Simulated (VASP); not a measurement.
Runs of VASP 6.6.1 on MgO. The structure is that of space group P6_3/mmc (No. 194), or close to it. The cells are those of the table. 

```tsv
task	level	potentials or basis	cell	smearing	gap on the mesh (eV)	pressure (GPa)
single point	PBE	VASP PAW PBE potentials, release 64 (Mg, O)	a = 3.521, b = 3.521, c = 4.238 Å, angles 90.0, 90.0, 120.0°, 4 atoms	gaussian 0.01 eV	(a)	-0.7
relaxation of cell and atoms	PBE	VASP PAW PBE potentials, release 64 (Mg, O)	relaxed from a = 3.521, b = 3.521, c = 4.237 Å, angles 90.0, 90.0, 120.0°, 4 atoms	gaussian 0.01 eV	3.29	0.0
single point	revPBE	VASP PAW PBE potentials, release 64 (Mg, O)	a = 3.521, b = 3.521, c = 4.237 Å, angles 90.0, 90.0, 120.0°, 4 atoms	gaussian 0.02 eV	3.37	2.2
single point	LDA	VASP PAW LDA potentials, release 64 (Mg, O)	a = 3.521, b = 3.521, c = 4.237 Å, angles 90.0, 90.0, 120.0°, 4 atoms	gaussian 0.02 eV	3.16	(b)
```

Alike in all rows: no spin polarisation; k mesh 6 × 6 × 6; cutoff (eV) 600.

Q: Estimate the missing entries.

A: (a) 3.26; (b) -9.9.

Caveats: the PAW data sets were made with another functional, which shifts forces and pressure a little (at least some runs); the cell stands under tension (at least some runs).

Wall time of the runs with 4 atoms in the input: LDA single point, 25 s; revPBE single point, 28 s; PBE single point, 36 s; PBE cell relaxation, 93 s. They ran on one MPI rank of Intel Xeon Platinum 8259CL (Skylake/Cascade Lake). Launch command: `mpirun -np 1 vasp_std > vasp.out`. Each time covers all that its run computed. The hosts were shared with other jobs, which can slow a run.
